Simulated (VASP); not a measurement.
# OsPd3 (Pm-3m) in VASP: a series of runs

OsPd3 is run at these levels: r2SCAN; tasks: single point.

Everything below comes from runs of VASP 6.6.1. Logs are shortened: lines on timing, memory, paths and dates and some standing lists are left out, and cuts for length are marked.

### 1 The cell of the first run

It takes space group Pm-3m (No. 221, cubic). The conventional cell has a = 3.883 Å, b = 3.883 Å, c = 3.883 Å, α = 90.00°, β = 90.00°, γ = 90.00°. Pd (site symmetry 4/mmm) has 8 Pd at 2.75 Å and 4 Os at 2.75 Å within 3.6 Å. Within 3.6 Å of Os (site symmetry m-3m) lie 12 Pd at 2.75 Å.

### 2 Single point, r2SCAN

The input, POSCAR:

```
OsPd3
1.0
    3.8832917238      0.0000000000      0.0000000000
    0.0000000000      3.8832917238      0.0000000000
    0.0000000000      0.0000000000      3.8832917238
Pd Os
3 1
Direct
    0.0000000000      0.5000000000      0.5000000000
    0.5000000000      0.0000000000      0.5000000000
    0.5000000000      0.5000000000      0.0000000000
    0.0000000000      0.0000000000      0.0000000000
```

The input, INCAR.step1:

```
SYSTEM = OsPd3
PREC = Accurate
ENCUT = 520
ISMEAR = 0
SIGMA = 0.1
LREAL = .FALSE.
LASPH = .TRUE.
NELM = 100
NBANDS = 27
GGA = PE
ALGO = Normal
EDIFF = 1E-4
LWAVE = .TRUE.
LCHARG = .FALSE.
```

The input, INCAR.step2:

```
SYSTEM = OsPd3
PREC = Accurate
ENCUT = 520
EDIFF = 1E-6
ISMEAR = 0
SIGMA = 0.1
LREAL = .FALSE.
LASPH = .TRUE.
NELM = 100
ALGO = Normal
ISIF = 2
LWAVE = .FALSE.
LCHARG = .TRUE.
METAGGA = R2SCAN
LMIXTAU = .TRUE.
LELF = .TRUE.
LVHAR = .TRUE.
NBANDS = 27
ISTART = 1
```

The input, KPOINTS:

```
regular mesh
0
G
  4 4 4
  0 0 0
```

Potentials or basis: VASP PAW PBE potentials, release 64 (Pd, Os).

Launch:

```
$ cat potpaw_PBE.64/Pd/POTCAR potpaw_PBE.64/Os/POTCAR > POTCAR
$ cp INCAR.step1 INCAR
$ mpirun -np 1 vasp_std > vasp.out
$ cp INCAR.step2 INCAR
$ mpirun -np 1 vasp_std > vasp.out
```

OUTCAR:

```text
SYSTEM = OsPd3
   PREC = Accurate
   ENCUT = 520
   EDIFF = 1E-6
   ISMEAR = 0
   LREAL = .FALSE.
   LASPH = .TRUE.
   NELM = 100
   ISIF = 2
   METAGGA = R2SCAN
   ISTART = 1

 ion  position               nearest neighbor table
   1  0.000  0.500  0.500-   2 2.75   3 2.75   4 2.75   3 2.75   4 2.75   2 2.75   4 2.75   4 2.75
                             2 2.75   3 2.75   3 2.75   2 2.75
   2  0.500  0.000  0.500-   1 2.75   3 2.75   4 2.75   3 2.75   4 2.75   1 2.75   3 2.75   3 2.75
                             1 2.75   4 2.75   4 2.75   1 2.75
   3  0.500  0.500  0.000-   1 2.75   2 2.75   4 2.75   1 2.75   2 2.75   2 2.75   4 2.75   2 2.75
                             1 2.75   4 2.75   1 2.75   4 2.75
   4  0.000  0.000  0.000-   1 2.75   2 2.75   3 2.75   1 2.75   2 2.75   1 2.75   3 2.75   1 2.75
                             2 2.75   3 2.75   2 2.75   3 2.75

  LATTYP: Found a simple cubic cell.
 ALAT       =     3.8832917238

  Lattice vectors:

 A1 = (   3.8832917238,   0.0000000000,   0.0000000000)
 A2 = (   0.0000000000,   3.8832917238,   0.0000000000)
 A3 = (   0.0000000000,   0.0000000000,   3.8832917238)

Analysis of symmetry for initial positions (statically):
=====================================================================
 Subroutine PRICEL returns:
 Original cell was already a primitive cell.

 Routine SETGRP: Setting up the symmetry group for a
 simple cubic supercell.

 Subroutine GETGRP returns: Found 48 space group operations
 (whereof 48 operations were pure point group operations)
 out of a pool of 48 trial point group operations.

The static configuration has the point symmetry O_h .

Analysis of symmetry for dynamics (positions and initial velocities):
=====================================================================
 Subroutine PRICEL returns:
 Original cell was already a primitive cell.

 Routine SETGRP: Setting up the symmetry group for a
 simple cubic supercell.

 Subroutine GETGRP returns: Found 48 space group operations
 (whereof 48 operations were pure point group operations)
 out of a pool of 48 trial point group operations.

The dynamic configuration has the point symmetry O_h .

 Subroutine INISYM returns: Found 48 space group operations
 (whereof 48 operations are pure point group operations),
 and found     1 'primitive' translations

----------------------------------------------------------------------------------------

                                     Primitive cell

  volume of cell :      58.5599

  direct lattice vectors                    reciprocal lattice vectors
     3.883291724  0.000000000  0.000000000     0.257513489  0.000000000  0.000000000
     0.000000000  3.883291724  0.000000000     0.000000000  0.257513489  0.000000000
     0.000000000  0.000000000  3.883291724     0.000000000  0.000000000  0.257513489

  length of vectors
     3.883291724  3.883291724  3.883291724     0.257513489  0.257513489  0.257513489

  position of ions in fractional coordinates (direct lattice)
     0.000000000  0.500000000  0.500000000
     0.500000000  0.000000000  0.500000000
     0.500000000  0.500000000  0.000000000
     0.000000000  0.000000000  0.000000000

  ion indices of the primitive-cell ions
   primitive index   ion index
                 1           1
                 2           2
                 3           3
                 4           4

----------------------------------------------------------------------------------------

 KPOINTS: regular mesh

Automatic generation of k-mesh.
 Grid dimensions read from file:
 generate k-points for:    4    4    4

 Generating k-lattice:

  Cartesian coordinates                     Fractional coordinates (reciprocal lattice)
     0.064378372  0.000000000  0.000000000     0.250000000  0.000000000  0.000000000
     0.000000000  0.064378372  0.000000000     0.000000000  0.250000000  0.000000000
     0.000000000  0.000000000  0.064378372     0.000000000  0.000000000  0.250000000

  Length of vectors
     0.064378372  0.064378372  0.064378372

  Shift w.r.t. Gamma in fractional coordinates (k-lattice)
     0.000000000  0.000000000  0.000000000

 Subroutine IBZKPT returns following result:
 ===========================================

 Found     10 irreducible k-points:

 Following reciprocal coordinates:
            Coordinates               Weight
  0.000000  0.000000  0.000000      1.000000
  0.250000  0.000000  0.000000      6.000000
  0.500000  0.000000  0.000000      3.000000
  0.250000  0.250000  0.000000     12.000000
  0.500000  0.250000  0.000000     12.000000
  0.500000  0.500000  0.000000      3.000000
  0.250000  0.250000  0.250000      8.000000
  0.500000  0.250000  0.250000     12.000000
  0.500000  0.500000  0.250000      6.000000
  0.500000  0.500000  0.500000      1.000000
   k-points           NKPTS =     10   k-points in BZ     NKDIM =     10   number of bands    NBANDS=     27
   number of dos      NEDOS =    301   number of ions     NIONS =      4
   total plane-waves  NPLWV =  27000
   dimension x,y,z NGX =    30 NGY =   30 NGZ =   30
   dimension x,y,z NGXF=    60 NGYF=   60 NGZF=   60
   ions per type =               3   1
   NGX,Y,Z   is equivalent  to a cutoff of  12.84, 12.84, 12.84 a.u.
   NGXF,Y,Z  is equivalent  to a cutoff of  25.69, 25.69, 25.69 a.u.
 SYSTEM =  OsPd3
   PREC   = accura    normal or accurate (medium, high low for compatibility)
   ISTART =      1    job   : 0-new  1-cont  2-samecut
   ICHARG =      0    charge: 1-file 2-atom 10-const
   ISPIN  =      1    spin polarized calculation?
   LNONCOLLINEAR =      F non collinear calculations
   LSORBIT =      F    spin-orbit coupling
   LASPH  =      T    aspherical Exc in radial PAW
   ENCUT  =  520.0 eV  38.22 Ry    6.18 a.u.   7.22  7.22  7.22*2*pi/ulx,y,z
   NELM   =    100;   NELMIN=  2; NELMDL=  0     # of ELM steps
   EDIFF  = 0.1E-05   stopping-criterion for ELM
   LREAL  =      F    real-space projection
   EDIFFG = 0.1E-04   stopping-criterion for IOM
   NSW    =      0    number of steps for IOM
   IBRION =     -1    ionic relax: 0-MD 1-quasi-New 2-CG
   NFREE  =      0    steps in history (QN), initial steepest desc. (CG)
   ISIF   =      2    stress and relaxation
   ISYM   =      2    0-nonsym 1-usesym 2-fastsym
   POTIM  = 0.5000    time-step for ionic-motion
   TEBEG  =    0.0;   TEEND  =   0.0 temperature during run
   PSTRESS=    0.0 pullay stress
   NELECT =      38.0000    total number of electrons
   NUPDOWN=      -1.0000    fix difference up-down
   EMIN   =  10.00;   EMAX   =-10.00  energy-range for DOS
   EFERMI =   0.00;   METHOD = LEGACY
   ISMEAR =     0;   SIGMA  =   0.10  broadening in eV -4-tet -1-fermi 0-gaus
   EFERMI_NEDOS =   21; number of points for ismear=-14 and -15
   IALGO  =     38    algorithm
   IMIX   =      4    mixing-type and parameters
     AMIX     =   0.40;   BMIX     =  1.00
     AMIX_MAG =   1.60;   BMIX_MAG =  1.00
  volume/ion in A,a.u.               =      14.64        98.80
  Fermi-wavevector in a.u.,A,eV,Ry     =   1.417325  2.678355 27.331509  2.008809
  Thomas-Fermi vector in A             =   2.538567
   LORBIT       =      0    0 simple, 1 ext, 2 COOP (PROOUT), +10 PAW based schemes
   METAGGA = R2SCAN    functional components
   LHFCALC =     F    Hartree Fock is set to
   AEXX    =    0.0000 exact exchange contribution
   IVDW    =     0    specifies the selected vdW correction
   LEPSILON=     F    determine dielectric tensor
   LRPA    =     F    only Hartree local field effects (RPA)
 non-spin polarized calculation
 Gauss-broadening in eV      SIGMA  =   0.10
  energy-cutoff  :      520.00
  volume of cell :       58.56
 maximum number of plane-waves:      1596
 NGX is ok and might be reduce to    30

 number of electron      38.0000021 magnetization

 Free energy of the ion-electron system (eV)
  ---------------------------------------------------
  ext. energy  EPLUGINS =         0.00000000
  ---------------------------------------------------
  free energy    TOTEN  =      -120.19464312 eV

  energy without entropy =     -120.15969718  energy(sigma->0) =     -120.17717015

 E-fermi :   9.8715     XC(G=0): -14.4619

 val. band max:        9.8707561691   @ k =   0.2500   0.2500   0.0000
 cond. band min:       9.9180069808   @ k =   0.5000   0.5000   0.2500
 fundamental gap:      0.0472508117
 Fermi energy:         9.8715196404

 k-point     1 :       0.0000    0.0000    0.0000
  band No.  band energies     occupation
      1       1.1200      2.00000
      2       3.3097      2.00000
      3       3.3097      2.00000
      4       3.5051      2.00000
      5       3.7168      2.00000
      6       3.7168      2.00000
[... 19 lines left out ...]
     26      21.7862      0.00000
     27      21.7862      0.00000

 k-point     2 :       0.2500    0.0000    0.0000
  band No.  band energies     occupation
      1       1.9180      2.00000
      2       3.7180      2.00000
      3       3.8358      2.00000
      4       3.9698      2.00000
      5       4.0429      2.00000
      6       4.2215      2.00000
[... 19 lines left out ...]
     26      20.5714      0.00000
     27      21.9564      0.00000

 k-point     3 :       0.5000    0.0000    0.0000
  band No.  band energies     occupation
      1       3.3044      2.00000
      2       4.0176      2.00000
      3       4.5837      2.00000
      4       4.6360      2.00000
      5       4.8685      2.00000
      6       4.9312      2.00000
[... 19 lines left out ...]
     26      19.5373      0.00000
     27      19.9251      0.00000

 k-point     4 :       0.2500    0.2500    0.0000
  band No.  band energies     occupation
      1       2.6143      2.00000
      2       4.1258      2.00000
      3       4.2606      2.00000
      4       4.3278      2.00000
      5       4.4689      2.00000
      6       4.5014      2.00000
[... 19 lines left out ...]
     26      21.1348      0.00000
     27      22.6127      0.00000
[... 96 lines left out ...]
      4       4.6289      2.00000
      5       5.3541      2.00000
      6       5.3972      2.00000
[... 19 lines left out ...]
     26      17.9019      0.00000
     27      21.7897      0.00000

 k-point     9 :       0.5000    0.5000    0.2500
  band No.  band energies     occupation
      1       3.4689      2.00000
      2       4.0472      2.00000
      3       4.0472      2.00000
      4       4.0500      2.00000
      5       5.8984      2.00000
      6       5.8984      2.00000
[... 19 lines left out ...]
     26      19.2997      0.00000
     27      19.4695      0.00000

 k-point    10 :       0.5000    0.5000    0.5000
  band No.  band energies     occupation
      1       2.9890      2.00000
      2       3.5502      2.00000
      3       3.5502      2.00000
      4       3.5502      2.00000
      5       6.0548      2.00000
      6       6.0548      2.00000
[... 19 lines left out ...]
     26      18.1457      0.00000
     27      18.1457      0.00000

------------------------ aborting loop because EDIFF is reached ----------------------------------------

  FORCE on cell =-STRESS in cart. coord.  units (eV):
  Direction    XX          YY          ZZ          XY          YZ          ZX
  --------------------------------------------------------------------------------------
  -------------------------------------------------------------------------------------
  Total        0.4163731      0.4163731      0.4163731     -0.0000000      0.0000000     -0.0000000
  in kB       11.3918217     11.3918217     11.3918217     -0.0000000      0.0000000     -0.0000000
  external PRESSURE =      11.3918217 kB  Pullay stress =       0.0000000 kB

 VOLUME and BASIS-vectors are now :
 -----------------------------------------------------------------------------
  energy-cutoff  :      520.00
  volume of cell :       58.56
      direct lattice vectors                 reciprocal lattice vectors
     3.883291724  0.000000000  0.000000000     0.257513489  0.000000000  0.000000000
     0.000000000  3.883291724  0.000000000     0.000000000  0.257513489  0.000000000
     0.000000000  0.000000000  3.883291724     0.000000000  0.000000000  0.257513489

 POSITION                                       TOTAL-FORCE (eV/Angst)
 -----------------------------------------------------------------------------------
      0.00000      1.94165      1.94165         0.000000      0.000000      0.000000
      1.94165      0.00000      1.94165         0.000000      0.000000      0.000000
      1.94165      1.94165      0.00000         0.000000      0.000000      0.000000
      0.00000      0.00000      0.00000         0.000000      0.000000      0.000000
 -----------------------------------------------------------------------------------
    total drift:                                0.000000      0.000000     -0.000000

  FREE ENERGIE OF THE ION-ELECTRON SYSTEM (eV)
  ---------------------------------------------------
  free  energy   TOTEN  =      -120.1946431197 eV

  energy  without entropy=     -120.1596971756  energy(sigma->0) =     -120.17717015
```

It took 42 s on 1 thread of Intel Xeon 6975P-C (Granite Rapids), shared host; peak memory 0.17 GiB.

What came out:

```
Free energy            : -120.1946 eV
Pressure               : 1.1 GPa
Band gap on the k mesh : zero (bands 19 and 20 overlap by 2.27 eV)
```

Levels at points of the mesh, in eV from the Fermi level:
```tsv
k point	band 16	band 17	band 18	band 19	band 20	band 21	band 22	band 23
(0.00, 0.00, 0.00)	-0.42	0.58	0.58	1.46	1.46	1.46	2.82	2.82
(0.50, 0.00, 0.00)	-1.47	-1.25	-1.25	-0.80	-0.42	-0.20	1.40	8.68
(0.50, 0.50, 0.00)	-2.21	-2.05	-0.97	-0.82	-0.82	1.73	1.73	2.44
(0.50, 0.50, 0.50)	0.34	0.34	0.34	0.52	0.52	0.52	0.57	0.74
```

Caveat: the k points lie up to 0.40 Å⁻¹ apart, too coarse for converged energies and pressures of a metal; the PAW data sets were made with another functional, which shifts forces and pressure a little; spin-orbit coupling is left out, which moves the levels of the heavy elements.

### 3 Single point, r2SCAN

This run uses another cell than the first one, of 13.70 Å³/atom.

The input, POSCAR:

```
OsPd3
1.0
    3.7980409339      0.0000000000      0.0000000000
    0.0000000000      3.7980409339      0.0000000000
    0.0000000000      0.0000000000      3.7980409339
Pd Os
3 1
Direct
    0.0000000000      0.5000000000      0.5000000000
    0.5000000000      0.0000000000      0.5000000000
    0.5000000000      0.5000000000      0.0000000000
    0.0000000000      0.0000000000      0.0000000000
```

The input, INCAR.step1:

```
PREC = Accurate
ENCUT = 520
ISMEAR = 0
SIGMA = 0.1
LREAL = F
LASPH = T
NELM = 80
NBANDS = 27
GGA = PE
ALGO = Normal
EDIFF = 1E-4
LWAVE = T
LCHARG = F
```

The input, INCAR.step2:

```
PREC = Accurate
ENCUT = 520
EDIFF = 1E-6
ISMEAR = 0
SIGMA = 0.1
LREAL = F
LASPH = T
NELM = 80
ALGO = Normal
ISIF = 2
LWAVE = F
LCHARG = F
METAGGA = R2SCAN
LMIXTAU = T
NBANDS = 27
ISTART = 1
```

The input, KPOINTS:

```
regular mesh
0
Gamma
  6 6 6
```

Potentials or basis: VASP PAW PBE potentials, release 64 (Pd, Os).

Launch:

```
$ cat potpaw_PBE.64/Pd/POTCAR potpaw_PBE.64/Os/POTCAR > POTCAR
$ cp INCAR.step1 INCAR
$ mpirun -np 1 vasp_std > vasp.out
$ cp INCAR.step2 INCAR
$ mpirun -np 1 vasp_std > vasp.out
```

Wall time 56 s (1 thread of Intel Xeon 6975P-C (Granite Rapids), shared host); peak memory 0.18 GiB.

It converged, with:

* Free energy: -120.2724 eV
* Pressure: 18.6 GPa
* Band gap on the k mesh: zero (bands 19 and 20 overlap by 2.54 eV)

Levels at points of the mesh, in eV from the Fermi level:
```
           k point  band 15  band 16  band 17  band 18  band 19  band 20  band 21  band 22  band 23  band 24
(0.00, 0.00, 0.00)    -0.26    -0.26     0.86     0.86     1.81     1.81     1.81     3.03     3.03     3.03
(0.50, 0.00, 0.00)    -2.30    -1.43    -1.21    -1.21    -0.69    -0.26    -0.02     1.74     9.34     9.34
(0.50, 0.50, 0.00)    -2.86    -2.27    -2.09    -0.88    -0.73    -0.73     2.05     2.05     2.91     4.15
(0.50, 0.50, 0.50)    -0.68     0.40     0.40     0.40     0.54     0.77     0.77     0.77     1.03     1.03
```

Caveat: the cell stands under pressure; the PAW data sets were made with another functional, which shifts forces and pressure a little; spin-orbit coupling is left out, which moves the levels of the heavy elements.

The gap in the log of VASP goes by the Fermi energy; the results here count the filled bands.